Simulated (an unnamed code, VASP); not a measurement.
## WSe2: VASP beside the unnamed code

```
W Se
1.0
     3.27851    0.00000    0.00000
    -1.63925    2.83927    0.00000
     0.00000    0.00000   12.96923
W Se
2 4
Direct
  0.66667 0.33333 0.25012
  0.33333 0.66667 0.74988
  0.33333 0.66667 0.38002
  0.66667 0.33333 0.87979
  0.33333 0.66667 0.12021
  0.66667 0.33333 0.61998
```

Alike in both runs: functional PBE; dispersion D3(BJ); k mesh 12 × 12 × 1; occupations gaussian, width 0.02 eV; no spin polarisation.

The unnamed code relaxed the structure, and its values are those at the end. VASP's run is a single point on that final structure, the one shown.

```csv
,VASP,unnamed code
version,VASP 6.6.1,unnamed code
potentials or method,"VASP PAW PBE potentials, release 64 (W_sv, Se)","scalar-relativistic, plane waves, PAW"
plane-wave cutoff (eV),520,420
valence electrons in the cell,52,92
```

```csv
,VASP,unnamed code,unnamed code less VASP
gap on the k mesh at the Fermi level (eV),0.96,0.97,+0.005
least direct gap on the mesh (eV),1.58,1.58,+0.003
pressure (GPa),0.3,0.0,-0.33
rms of the force components (eV/Å),0.023,0.001,-0.0223
```

VASP's potentials hold 52 valence electrons a cell and the unnamed code's 92, so a difference there can come from the potentials and not from the codes.

The k mesh is coarse, so the values compare programs but aren't converged. Spin-orbit coupling is off throughout.

How long it took:

|  | VASP | unnamed code |
| --- | --- | --- |
| wall time | not given | 269 s |
| run on | 1 core | 2 threads |
| processor | AMD EPYC 9R45 (Zen 5) | Arm Neoverse V1 |
| launch command | `mpirun -np 1 vasp_std > vasp.out` | `dft run input.yaml --threads 2 --pin off --max-ram 5120MiB --backend cpu --events-out ev --progress --plain --runs-dir out` |

Each time is that of a single run on a shared host, so it is rough. The unnamed code's time covers its whole relaxation, of 35 steps. The unnamed code was a development build. These times show the scale of the cost.
